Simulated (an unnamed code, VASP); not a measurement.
Cd: VASP beside the unnamed code

File POSCAR:

```
Cd
1.0
   -1.8346108365      1.8346108365      1.6878419695
    1.8346108365     -1.8346108365      1.6878419695
    1.8346108365      1.8346108365     -1.6878419695
Cd
1
Direct
    0.0000000000      0.0000000000      0.0000000000
```

The input INCAR.step1:

```
ALGO = Normal ; EDIFF = 1E-4
ENCUT = 520 ; GGA = PE
ISMEAR = 0 ; LASPH = True
LCHARG = False ; LREAL = False
LWAVE = True ; NBANDS = 12
NELM = 60 ; PREC = Accurate
SIGMA = 0.15
```

Contents of INCAR.step2:

```
ALGO = Normal ; EDIFF = 1E-7
ENCUT = 520 ; ISIF = 2
ISMEAR = 0 ; ISTART = 1
LASPH = True ; LCHARG = False
LMIXTAU = True ; LREAL = False
LWAVE = False ; METAGGA = R2SCAN
NBANDS = 12 ; NELM = 60
PREC = Accurate ; SIGMA = 0.15
```

Contents of KPOINTS:

```
k-points
0
Gamma
  20 20 20
```

Input for the unnamed code:

```yaml
crystal:
  lattice:
    - [-1.8346108365, 1.8346108365, 1.6878419695]
    - [1.8346108365, -1.8346108365, 1.6878419695]
    - [1.8346108365, 1.8346108365, -1.6878419695]
  atoms:
    - { symbol: Cd, position: [0.0, 0.0, 0.0] }
basis:
  ecutwfc: 500
kpoints:
  mp_grid: { grid: [20, 20, 20] }
hamiltonian:
  xc: r2scan
scf:
  occupations: { method: gaussian, width: 0.15 }
output:
  forces: true
  stress: true
  eigenvalues: true
```

Alike in both runs: task single point; functional r2SCAN; k mesh 20 × 20 × 20; occupations gaussian, width 0.15 eV; no spin polarisation.

```csv
,VASP,unnamed code
version,VASP 6.6.1,unnamed code
potentials or method,"VASP PAW PBE potentials, release 64 (Cd)","scalar-relativistic, plane waves, PAW"
plane-wave cutoff (eV),520,500
valence electrons in the cell,12,20
```

The unnamed code gave:

```
gap on the k mesh at the Fermi level (eV)                     : none
pressure (GPa)                                                : -1.5
traceless stress, the component that is largest in VASP (GPa) : -1.70
```

**Question.** Estimate VASP's values.

**Answer.** gap on the k mesh at the Fermi level (eV): none; pressure (GPa): -1.2; traceless stress, the component that is largest in VASP (GPa): -1.69.

VASP's potentials were made for PBE, not for r2SCAN. A gap of «none» marks a metal or a gap that the smearing closes. VASP's potentials hold 12 valence electrons a cell and the unnamed code's 20, so a difference there can come from the potentials and not from the codes.
